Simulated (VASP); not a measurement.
# Mg15PbS16 (a cell with a defect) in VASP: single point with PBE

Aim: the single point of Mg15PbS16 (a cell with a defect) with PBE.

All numbers are computed with VASP 6.6.1; they aren't measurements. Logs are shortened: lines on timing, memory, paths and dates and some standing lists are left out, and cuts for length are marked.

### 1 The cell of the first run

The cell holds a defect, 32 atoms: a = 9.058 Å, b = 9.058 Å, c = 9.058 Å, α = 109.47°, β = 109.47°, γ = 109.47°.

### 2 Single point, PBE, collinear spin

INCAR reads:

```
PREC     = Accurate       # precision mode
ENCUT    = 520            # plane-wave cutoff, eV
EDIFF    = 1E-7           # SCF threshold, eV
ISMEAR   = 0              # smearing method
SIGMA    = 0.01           # smearing width, eV
LREAL    = Auto         
LASPH    = T              # aspherical terms in the spheres
NELM     = 150            # most SCF steps
ALGO     = Normal         # electronic algorithm
ISIF     = 2              # what is computed and relaxed
LWAVE    = F              # write WAVECAR
LCHARG   = F              # write CHGCAR
ISPIN    = 2              # spin polarisation
MAGMOM   = 0.143 0 0 0 0 0 0 0 0 0 0 0 0 0 0 0 0.143 0.143 0 0 0 0 0 0 0 0.143 0 0.143 0.143 0 0.143 0 # initial moments
LORBIT   = 11             # projections on sites
GGA      = PE             # functional
NBANDS   = 96             # bands
NELECT   = 139.0
```

KPOINTS reads:

```
Automatic mesh
0
Gamma
  2 2 2
  0.5 0.5 0.5
```

POSCAR reads:

```
Mg15PbS16
1.0
    5.2297549267      5.2297549267     -5.2297549267
   -5.2297549267     -5.2297549267     -5.2297549267
   -5.2297549267      5.2297549267      5.2297549267
Pb Mg S
1 15 16
Direct
    0.2500000000      0.0000000000      0.7500000000
    0.5032349508      0.7467650492      0.7500000000
    0.7500000000      0.5000000000      0.7500000000
    0.7500000000      0.0000000000      0.2500000000
   -0.0032349508      1.0000000000      0.0032349508
    0.2500000000      0.7467650492      0.0032349508
    0.5032349508      0.5064699015      0.0032349508
    0.7564699015      0.2532349508      0.0032349508
   -0.0032349508      0.2532349508      0.7500000000
    0.5032349508      0.0000000000      0.4967650492
    0.7435300985      0.7467650492      0.4967650492
   -0.0032349508      0.7467650492      0.2435300985
    0.2500000000      0.5000000000      0.2500000000
    0.5032349508      0.2532349508      0.2564699015
   -0.0032349508      0.4935300985      0.4967650492
    0.2500000000      0.2532349508      0.4967650492
    0.2500000000      0.2595029051      0.0095029051
    0.5095029051      0.0000000000      0.0095029051
    0.7500000000      0.7500000000      0.0000000000
    0.7500000000      0.2500000000      0.5000000000
    0.0000000000      0.2500000000      0.2500000000
    0.2500000000      0.0000000000      0.2500000000
    0.5000000000      0.7500000000      0.2500000000
    0.7500000000      0.5000000000      0.2500000000
    0.0000000000      0.5000000000      0.0000000000
    0.5095029051      0.2595029051      0.7500000000
    0.7500000000      0.0000000000      0.7500000000
   -0.0095029051      0.0000000000      0.4904970949
    0.2500000000      0.7404970949      0.4904970949
    0.5000000000      0.5000000000      0.5000000000
   -0.0095029051      0.7404970949      0.7500000000
    0.2500000000      0.5000000000      0.7500000000
```

Potentials or basis: VASP PAW PBE potentials, release 64 (Pb_d, Mg, S).

Command:

```sh
> cat potpaw_PBE.64/Pb_d/POTCAR potpaw_PBE.64/Mg/POTCAR potpaw_PBE.64/S/POTCAR > POTCAR
> mpirun -np 1 vasp_std > vasp.out
```

OUTCAR:

```text
PREC = Accurate
   ENCUT = 520
   EDIFF = 1E-7
   ISMEAR = 0
   LREAL = Auto
   LASPH = T
   NELM = 150
   ISIF = 2
   ISPIN = 2
   LORBIT = 11
   GGA = PE
   NELECT = 139.0

 ion  position               nearest neighbor table
   1  0.250  0.000  0.750-  17 2.71  18 2.71  26 2.71  28 2.71  29 2.71  31 2.71   8 3.75   7 3.75
                            14 3.75  12 3.75  15 3.75  11 3.75   9 3.75  10 3.75  16 3.75   2 3.75
   2  0.503  0.747  0.750-  19 2.58  30 2.58  27 2.62  32 2.62  18 2.65  29 2.65   3 3.65   5 3.65
                            16 3.65  11 3.65   7 3.65   1 3.75
   3  0.750  0.500  0.750-  26 2.52  31 2.52  25 2.61  19 2.61  30 2.61  20 2.61   2 3.65   9 3.65
                            12 3.65  14 3.65
   4  0.750  0.000  0.250-  18 2.52  28 2.52  20 2.61  21 2.61  23 2.61  19 2.61   5 3.65  10 3.65
                             7 3.65  15 3.65
   5  0.997  0.000  0.003-  19 2.58  21 2.58  22 2.62  27 2.62  17 2.65  31 2.65   4 3.65  16 3.65
                             2 3.65  12 3.65   8 3.65   1 3.75
   6  0.250  0.747  0.003-  23 2.58  25 2.58  22 2.62  32 2.62  31 2.65  18 2.65  13 3.65  10 3.65
                             9 3.65  12 3.65   7 3.65   1 3.75
   7  0.503  0.506  0.003-  19 2.58  23 2.58  24 2.62  32 2.62  26 2.65  17 2.65   4 3.65  11 3.65
                            12 3.65   2 3.65   6 3.65   1 3.75
   8  0.756  0.253  0.003-  21 2.58  25 2.58  24 2.62  27 2.62  26 2.65  18 2.65  13 3.65  12 3.65
                            15 3.65   9 3.65   5 3.65   1 3.75
   9  0.997  0.253  0.750-  20 2.58  25 2.58  27 2.62  32 2.62  28 2.65  17 2.65   3 3.65   6 3.65
                            10 3.65   8 3.65  15 3.65   1 3.75
  10  0.503  0.000  0.497-  20 2.58  23 2.58  22 2.62  27 2.62  26 2.65  29 2.65   4 3.65   6 3.65
[... 15 lines left out ...]
  19  0.750  0.750  0.000-   2 2.58   5 2.58   7 2.58  12 2.58   4 2.61   3 2.61
  20  0.750  0.250  0.500-   9 2.58  10 2.58  14 2.58  15 2.58   3 2.61   4 2.61
  21  0.000  0.250  0.250-   5 2.58  16 2.58  15 2.58   8 2.58   4 2.61  13 2.61
  22  0.250  0.000  0.250-   5 2.62   6 2.62  10 2.62  16 2.62  14 2.62  12 2.62
[... 8 lines left out ...]
  31  0.990  0.740  0.750-   3 2.52  11 2.65  15 2.65   5 2.65   6 2.65   1 2.71
  32  0.250  0.500  0.750-   2 2.62   9 2.62   6 2.62  16 2.62  15 2.62   7 2.62

  LATTYP: Found a body centered cubic cell.
 ALAT       =    10.4595098534

  Lattice vectors:

 A1 = (   5.2297549267,   5.2297549267,  -5.2297549267)
 A2 = (  -5.2297549267,  -5.2297549267,  -5.2297549267)
 A3 = (  -5.2297549267,   5.2297549267,   5.2297549267)

Analysis of symmetry for initial positions (statically):
=====================================================================
 Subroutine PRICEL returns:
 Original cell was already a primitive cell.

 Routine SETGRP: Setting up the symmetry group for a
 body centered cubic supercell.

 Subroutine GETGRP returns: Found 48 space group operations
 (whereof  4 operations were pure point group operations)
 out of a pool of 48 trial point group operations.

The static configuration has the point symmetry C_2v.
 The point group associated with its full space group is O_h .

Analysis of symmetry for dynamics (positions and initial velocities):
=====================================================================
 Subroutine PRICEL returns:
 Original cell was already a primitive cell.

 Routine SETGRP: Setting up the symmetry group for a
 body centered cubic supercell.

 Subroutine GETGRP returns: Found 48 space group operations
 (whereof  4 operations were pure point group operations)
 out of a pool of 48 trial point group operations.

The dynamic configuration has the point symmetry C_2v.
 The point group associated with its full space group is O_h .

Analysis of structural, dynamic, and magnetic symmetry:
=====================================================================
 Subroutine PRICEL returns:
 Original cell was already a primitive cell.

 Routine SETGRP: Setting up the symmetry group for a
 body centered cubic supercell.

 Subroutine GETGRP returns: Found 48 space group operations
 (whereof  4 operations were pure point group operations)
 out of a pool of 48 trial point group operations.

The overall configuration has the point symmetry C_2v.
 The point group associated with its full space group is O_h .

 Subroutine INISYM returns: Found 48 space group operations
 (whereof  4 operations are pure point group operations),
 and found     1 'primitive' translations

[... 118 lines left out ...]
   ions per type =               1  15  16
   NGX,Y,Z   is equivalent  to a cutoff of  12.85, 12.85, 12.85 a.u.
   NGXF,Y,Z  is equivalent  to a cutoff of  25.69, 25.69, 25.69 a.u.
 SYSTEM =  unknown system
   PREC   = accura    normal or accurate (medium, high low for compatibility)
   ISTART =      0    job   : 0-new  1-cont  2-samecut
   ICHARG =      2    charge: 1-file 2-atom 10-const
   ISPIN  =      2    spin polarized calculation?
   LNONCOLLINEAR =      F non collinear calculations
   LSORBIT =      F    spin-orbit coupling
   LASPH  =      T    aspherical Exc in radial PAW
   ENCUT  =  520.0 eV  38.22 Ry    6.18 a.u.  16.84 16.84 16.84*2*pi/ulx,y,z
   NELM   =    150;   NELMIN=  2; NELMDL= -5     # of ELM steps
   EDIFF  = 0.1E-06   stopping-criterion for ELM
   LREAL  =      T    real-space projection
   EDIFFG = 0.1E-05   stopping-criterion for IOM
   NSW    =      0    number of steps for IOM
   IBRION =     -1    ionic relax: 0-MD 1-quasi-New 2-CG
   NFREE  =      0    steps in history (QN), initial steepest desc. (CG)
   ISIF   =      2    stress and relaxation
   ISYM   =      2    0-nonsym 1-usesym 2-fastsym
   POTIM  = 0.5000    time-step for ionic-motion
   TEBEG  =    0.0;   TEEND  =   0.0 temperature during run
   PSTRESS=    0.0 pullay stress
   NELECT =     139.0000    total number of electrons
   NUPDOWN=      -1.0000    fix difference up-down
   EMIN   =  10.00;   EMAX   =-10.00  energy-range for DOS
   EFERMI =   0.00;   METHOD = LEGACY
   ISMEAR =     0;   SIGMA  =   0.01  broadening in eV -4-tet -1-fermi 0-gaus
   EFERMI_NEDOS =   21; number of points for ismear=-14 and -15
   IALGO  =     38    algorithm
   IMIX   =      4    mixing-type and parameters
     AMIX     =   0.40;   BMIX     =  1.00
     AMIX_MAG =   1.60;   BMIX_MAG =  1.00
  volume/ion in A,a.u.               =      17.88       120.66
  Fermi-wavevector in a.u.,A,eV,Ry     =   1.021516  1.930385 14.197606  1.043495
  Thomas-Fermi vector in A             =   2.155145
   LORBIT       =     11    0 simple, 1 ext, 2 COOP (PROOUT), +10 PAW based schemes
   GGA     = PE    functional components
   LHFCALC =     F    Hartree Fock is set to
   AEXX    =    0.0000 exact exchange contribution
   IVDW    =     0    specifies the selected vdW correction
   LEPSILON=     F    determine dielectric tensor
   LRPA    =     F    only Hartree local field effects (RPA)
 spin polarized calculation
 Gauss-broadening in eV      SIGMA  =   0.01
  energy-cutoff  :      520.00
  volume of cell :      572.14
 maximum number of plane-waves:     15375
 NGX is ok and might be reduce to    70

 number of electron     138.9999981 magnetization       0.5000147

 Free energy of the ion-electron system (eV)
  ---------------------------------------------------
  ext. energy  EPLUGINS =         0.00000000
  ---------------------------------------------------
  free energy    TOTEN  =      -139.58441585 eV

  energy without entropy =     -139.58248757  energy(sigma->0) =     -139.58345171

 E-fermi :   4.3504     XC(G=0):  -9.7235

 val. band max:        4.3473576589   @ k =  -0.2500   0.2500   0.2500
 cond. band min:       4.4248713675   @ k =  -0.2500   0.2500   0.2500
 fundamental gap:      0.0775137086
 Fermi energy:         4.3504033608

 spin component 1

 k-point     1 :       0.2500    0.2500    0.2500
  band No.  band energies     occupation
      1     -12.1475      1.00000
      2     -12.1475      1.00000
      3     -11.9871      1.00000
      4     -11.9871      1.00000
      5     -11.9870      1.00000
      6      -8.5929      1.00000
[... 157 lines left out ...]
     80       9.1652      0.00000
     81       9.1961      0.00000
 Fermi energy:         4.3504033608

 spin component 2

 k-point     1 :       0.2500    0.2500    0.2500
  band No.  band energies     occupation
      1     -12.1136      1.00000
      2     -12.1136      1.00000
      3     -11.9475      1.00000
      4     -11.9475      1.00000
      5     -11.9474      1.00000
      6      -8.5547      1.00000
[... 157 lines left out ...]
     80       9.1813      0.00000
     81       9.2078      0.00000
 [bands above 81 left out]

------------------------ aborting loop because EDIFF is reached ----------------------------------------

  FORCE on cell =-STRESS in cart. coord.  units (eV):
  Direction    XX          YY          ZZ          XY          YZ          ZX
  --------------------------------------------------------------------------------------
  -------------------------------------------------------------------------------------
  Total       -2.0011225     -2.0011225     -2.0011225      0.0000000     -0.0000000     -0.0000000
  in kB       -5.6037694     -5.6037694     -5.6037694      0.0000000     -0.0000000     -0.0000000
  external PRESSURE =      -5.6037694 kB  Pullay stress =       0.0000000 kB

 VOLUME and BASIS-vectors are now :
 -----------------------------------------------------------------------------
  energy-cutoff  :      520.00
  volume of cell :      572.14
      direct lattice vectors                 reciprocal lattice vectors
     5.229754927  5.229754927 -5.229754927     0.000000000  0.095606775 -0.095606775
    -5.229754927 -5.229754927 -5.229754927    -0.095606775  0.000000000 -0.095606775
    -5.229754927  5.229754927  5.229754927    -0.095606775  0.095606775  0.000000000

 POSITION                                       TOTAL-FORCE (eV/Angst)
 -----------------------------------------------------------------------------------
     -2.61488      5.22975      2.61488         0.000000     -0.000000     -0.000000
     -5.19592      2.64871     -2.61488        -0.000328     -0.000328     -0.000000
     -2.61488      5.22975     -2.61488         0.000000     -0.000000     -0.000000
      2.61488      5.22975     -2.61488         0.000000     -0.000000     -0.000000
      5.19592      5.22975     -5.19592         0.000328     -0.000000     -0.000328
     -2.61488     -2.58104     -5.19592         0.000000     -0.000328     -0.000328
[... 24 lines left out ...]
     -2.61488      5.22975     -5.13036        -0.000000     -0.000000     -0.000949
     -5.22975      2.61488      0.00000        -0.000000     -0.000000     -0.000000
 -----------------------------------------------------------------------------------
    total drift:                               -0.000000      0.000000      0.000000

  FREE ENERGIE OF THE ION-ELECTRON SYSTEM (eV)
  ---------------------------------------------------
  free  energy   TOTEN  =      -139.5844158539 eV

  energy  without entropy=     -139.5824875749  energy(sigma->0) =     -139.58345171

 total charge

# of ion       s       p       d       tot
------------------------------------------
    1        1.361   0.658   9.895  11.915
    2        0.134   0.123   0.038   0.294
    3        0.140   0.132   0.040   0.312
    4        0.140   0.132   0.040   0.312
    5        0.134   0.123   0.038   0.294
    6        0.134   0.123   0.038   0.294
[... 24 lines left out ...]
   31        1.324   2.463   0.000   3.787
   32        1.313   2.485   0.000   3.798
--------------------------------------------------
tot         24.470  42.206  10.467  77.143

 magnetization (x)

# of ion       s       p       d       tot
------------------------------------------
    1        0.087  -0.001   0.001   0.087
    2        0.000   0.000   0.000   0.000
    3        0.003   0.002   0.001   0.005
    4        0.003   0.002   0.001   0.005
    5        0.000   0.000   0.000   0.000
    6        0.000   0.000   0.000   0.000
[... 24 lines left out ...]
   31        0.001   0.027   0.000   0.028
   32        0.000   0.002   0.000   0.003
--------------------------------------------------
tot          0.110   0.217   0.004   0.332
```

It took 19 min on 1 thread of Intel Xeon 8481C, shared host; peak memory 1 GiB.

What came out:

```yaml
Free_energy: -139.5844 eV
Net_moment: 0.50 μB per cell
Site_moments: Pb +0.09; Mg +0.00, +0.01 (each value once); S +0.03, +0.01, +0.00 (each value once) μB
Valence_electrons_inside_the_program's_atomic_spheres: Pb 11.91; Mg 0.29, 0.31 (each value once); S 3.79, 3.81, 3.80 (each value once)
```

Caveat: the k points lie up to 0.42 Å⁻¹ apart; the cell carries a net charge on a neutralising background, which shifts energy and pressure; the cell is charged against a uniform background, so pressure and absolute levels hang on convention; spin-orbit coupling is left out, which moves the levels of the heavy elements.
